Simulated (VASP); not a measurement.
Input of a VASP 6.6.1 run:

Contents of INCAR:

```
SYSTEM = LiH
ALGO = Normal ; EDIFF = 1E-6
ENCUT = 650 ; GGA_COMPAT = .False.
ISIF = 2 ; ISMEAR = 0
LASPH = .True. ; LCHARG = .False.
LREAL = .False. ; LWAVE = .False.
NBANDS = 15 ; NELM = 120
NELMDL = -8 ; PREC = Accurate
SIGMA = 0.1
```

Contents of KPOINTS:

```
k-points
0
Gamma
  6 6 6
  0 0 0
```

File POSCAR:

```
LiH
1.0
    0.0000000000      2.0367500000      2.0367500000
    2.0367500000      0.0000000000      2.0367500000
    7.8423008076      7.8423008076     -1.7320508076
Li H
3 3
Direct
    0.0000000000      0.0000000000      0.0000000000
    0.0994479746      0.0994479746      0.2338853587
    0.1988959492      0.1988959492      0.4677707175
    0.5497239873      0.5497239873      0.1169426794
    0.6491719619      0.6491719619      0.3508280381
    0.7486199365      0.7486199365      0.5847133969
```

Potentials or basis: VASP PAW LDA potentials, release 64 (Li_sv, H).

Command:

```bash
$ cat potpaw_LDA.64/Li_sv/POTCAR potpaw_LDA.64/H/POTCAR > POTCAR
$ mpirun -np 1 vasp_std > vasp.out
```

(1) What does it give for the band gap on the k mesh?

(2) Estimate the largest force.

## Answers

(1) zero (bands 6 and 7 overlap by 0.89 eV).

(2) 0.749 eV/Å.

Caveat: the k points lie up to 0.42 Å⁻¹ apart, too coarse for converged energies and pressures of a metal.

Time and hardware: the LDA single point behind this (6 atoms in its input) took 39 s of wall time on one MPI rank of Intel Xeon 8481C. The host was shared, so the time is rough.
